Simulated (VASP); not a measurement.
# Cd2Se3: single point with PBE

Crystal: Cd2Se3.

```xyz
5
Lattice="5.2357 0.0000 0.0000 0.0000 5.2357 0.0000 0.0000 0.0000 5.1908" Properties=species:S:1:pos:R:3 pbc="T T T"
Cd    0.0000    0.0000    2.5954
Cd    2.6179    2.6179    0.0000
Se    2.6179    0.0000    0.0000
Se    0.0000    2.6179    0.0000
Se    2.6179    2.6179    2.5954
```

The cell was generated, and may not be a known phase.

- Program: VASP 6.6.1
- Task: single point
- Functional: PBE
- Potentials or basis: VASP PAW PBE potentials, release 64 (Cd, Se)
- Cutoff: 500 eV
- k mesh: 4 × 4 × 2
- Occupations: gaussian, width 0.2 eV
- Spin: no spin polarisation
- Dipole correction: no
- Further INCAR settings: ALGO = Normal; EDIFF = 1e-06; NBANDS = 29

- Pressure: 0.4 GPa
- Band gap on the k mesh: zero (bands 21 and 22 overlap by 0.92 eV)

Stress tensor (GPa, compression positive):
```
0.51 0.00 0.00
0.00 0.51 0.00
0.00 0.00 0.30
```

Levels at points of the mesh, in eV from the Fermi level:
| k point | band 17 | band 18 | band 19 | band 20 | band 21 | band 22 | band 23 | band 24 | band 25 | band 26 |
| --- | --- | --- | --- | --- | --- | --- | --- | --- | --- | --- |
| (0.00, 0.00, 0.00) | -1.34 | -0.56 | -0.56 | -0.53 | -0.28 | -0.28 | -0.28 | 0.99 | 6.13 | 6.17 |
| (0.50, 0.00, 0.00) | -2.70 | -1.14 | -1.09 | -0.88 | -0.25 | -0.24 | 0.97 | 3.16 | 4.87 | 5.17 |
| (0.50, 0.50, 0.00) | -1.57 | -1.57 | -0.86 | -0.86 | 0.56 | 0.73 | 0.81 | 3.95 | 4.99 | 4.99 |
| (0.00, 0.00, 0.50) | -2.75 | -1.11 | -1.11 | -0.87 | -0.28 | -0.28 | 1.03 | 3.15 | 4.97 | 5.13 |
| (0.50, 0.00, 0.50) | -1.59 | -1.56 | -0.90 | -0.89 | 0.61 | 0.69 | 0.87 | 3.92 | 5.00 | 5.07 |
| (0.50, 0.50, 0.50) | -2.59 | -1.23 | 0.56 | 0.62 | 0.62 | 0.85 | 0.92 | 5.14 | 5.14 | 5.26 |

It took 32 s on 1 thread of Intel Xeon 8481C, on a shared host, peak memory 0.25 GiB.

Caveat: the k points lie up to 0.61 Å⁻¹ apart, too coarse for converged energies and pressures of a metal.
